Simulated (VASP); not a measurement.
## TiIn2: single point with PBE

Crystal: TiIn2.

```
Ti In
1.0
     0.00000    3.33279    3.33279
     3.33279    0.00000    3.33279
     3.33279    3.33279    0.00000
Ti In
1 2
Direct
  0.50000 0.50000 0.50000
  0.25000 0.25000 0.25000
  0.75000 0.75000 0.75000
```

```
Program                : VASP 6.6.1
Task                   : single point
Functional             : PBE
Potentials or basis    : VASP PAW PBE potentials, release 64 (Ti_sv, In_d)
Cutoff                 : 500 eV
k mesh                 : 12 × 12 × 12
Occupations            : gaussian, width 0.1 eV
Spin                   : no spin polarisation
Dipole correction      : no
Further INCAR settings : ALGO = Normal; EDIFF = 1e-06; NBANDS = 26
```

```yaml
Pressure: 0.0 GPa
Band_gap_on_the_k_mesh: zero (bands 19 and 20 overlap by 0.78 eV)
```

Levels at points of the mesh, in eV from the Fermi level:
| k point | band 15 | band 16 | band 17 | band 18 | band 19 | band 20 | band 21 | band 22 | band 23 | band 24 |
| --- | --- | --- | --- | --- | --- | --- | --- | --- | --- | --- |
| (0.00, 0.00, 0.00) | -8.56 | -1.55 | -1.55 | -1.55 | 0.11 | 0.47 | 0.47 | 4.49 | 4.49 | 4.49 |
| (0.50, 0.00, 0.00) | -6.28 | -5.78 | -0.99 | -0.99 | -0.04 | 0.54 | 0.54 | 1.43 | 1.43 | 2.82 |
| (0.50, 0.50, 0.00) | -5.70 | -3.95 | -3.81 | -1.24 | -1.24 | 0.27 | 0.27 | 0.50 | 0.57 | 2.73 |

It took 3.8 min on 1 thread of Intel Xeon 8259CL, with other jobs on the host, peak memory 0.28 GiB.

Caveat: spin-orbit coupling is left out, which moves the levels of the heavy elements.
